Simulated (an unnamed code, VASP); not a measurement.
Si4N in VASP and in the unnamed code

```
Si N
1.0
     3.83334    0.00000    0.00000
     0.00000    3.83334    0.00000
     0.00000    0.00000   21.10348
Si N
4 1
Direct
  0.00000 0.50000 0.18954
  0.00000 0.00000 0.25376
  0.50000 0.00000 0.32071
  0.50000 0.50000 0.38399
  0.87500 0.00000 0.48824
```

Alike in both runs: task single point; functional PBE; dispersion D3(BJ); k mesh 7 × 7 × 1; occupations gaussian, width 0.05 eV; collinear spin.

|  | VASP | unnamed code |
| --- | --- | --- |
| version | VASP 6.6.1 | unnamed code |
| potentials or method | VASP PAW PBE potentials, release 64 (Si, N) | scalar-relativistic, plane waves, PAW |
| plane-wave cutoff (eV) | 520 | 420 |
| valence electrons in the cell | 21 | 21 |

VASP gave:

```
gap on the k mesh at the Fermi level (eV)                     : none
rms of the force components (eV/Å)                            : 0.137
net moment per atom (μB)                                      : 0.53
size of the moment on the site where the two differ most (μB) : 1.82
work function, face that differs most (eV)                    : 5.31
```

Question: Estimate the unnamed code's values.

Answer: gap on the k mesh at the Fermi level (eV): none; rms of the force components (eV/Å): 0.138; net moment per atom (μB): 0.53; size of the moment on the site where the two differ most (μB): 2.62; work function, face that differs most (eV): 5.30.

Site moments also hang on the region over which each program counts them. Atom by atom the forces differ by 0.002 eV/Å (rms over components). A gap of «none» marks a metal or a gap that the smearing closes. The unnamed code's warnings: stability check not made.

Time and hardware:

|  | VASP | unnamed code |
| --- | --- | --- |
| wall time | not given | 25 s |
| run on | 1 core | 1 thread |
| processor | Intel Xeon 8259CL | Arm Neoverse V2 |
| launch command | `mpirun -np 1 vasp_std > vasp.out` | `dft run input.yaml --threads 1 --pin off --max-ram 3072MiB --backend cpu --events-out ev --progress --plain --runs-dir out` |

Each time is that of a single run on a host shared with other jobs, which can slow it. A time includes anything else that the run computed. The unnamed code was a development build. These times show the scale of the cost.
